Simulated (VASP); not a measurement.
Input of a VASP 6.6.1 run:

INCAR

```
PREC     = Accurate       # precision mode
ENCUT    = 500            # plane-wave cutoff, eV
EDIFF    = 1E-7           # SCF threshold, eV
ISMEAR   = 0              # smearing method
SIGMA    = 0.02           # smearing width, eV
LREAL    = False          # projectors in reciprocal space
LASPH    = True           # aspherical terms in the spheres
NELM     = 120            # most SCF steps
ALGO     = Normal         # electronic algorithm
ISIF     = 3              # what is computed and relaxed
LWAVE    = False          # write WAVECAR
LCHARG   = False          # write CHGCAR
IBRION   = 2              # ionic algorithm
NSW      = 100            # ionic steps
EDIFFG   = -0.005         # ionic threshold
GGA_COMPAT= False        
NELMIN   = 4
```

File KPOINTS:

```
regular mesh
0
Gamma
  12 12 12
```

Contents of POSCAR:

```
GaAs
1.0
    0.0000000000      2.8016907855      2.8016907855
    2.8016907855      0.0000000000      2.8016907855
    2.8016907855      2.8016907855      0.0000000000
Ga As
1 1
Direct
    0.0000000000      0.0000000000      0.0000000000
    0.7500000000      0.7500000000      0.7500000000
```

Potentials or basis: VASP PAW LDA potentials, release 64 (Ga_d, As).

Run with:

```console
$ cat potpaw_LDA.64/Ga_d/POTCAR potpaw_LDA.64/As/POTCAR > POTCAR
$ mpirun -np 1 vasp_std > vasp.out
```

(1) What does it give for the space group after relaxing (to 0.1 Å)?

(2) Predict the relaxed cell.

(3) What does it give for the band gap on the k mesh?

(4) Predict the relaxed volume.

Answers

(1) F-43m (No. 216).

(2) a = 3.968 Å, b = 3.968 Å, c = 3.968 Å, α = 60.00°, β = 60.00°, γ = 60.00°.

(3) 0.50 eV.

(4) 22.08 Å³/atom.

Caveat: semilocal functionals underestimate gaps, and a narrow one can read as zero.

Time and hardware: the LDA cell relaxation behind this (2 atoms in its input) took 1.9 min of wall time on one MPI rank of AMD EPYC (Zen 3). The host was shared with other jobs, which can slow a run.
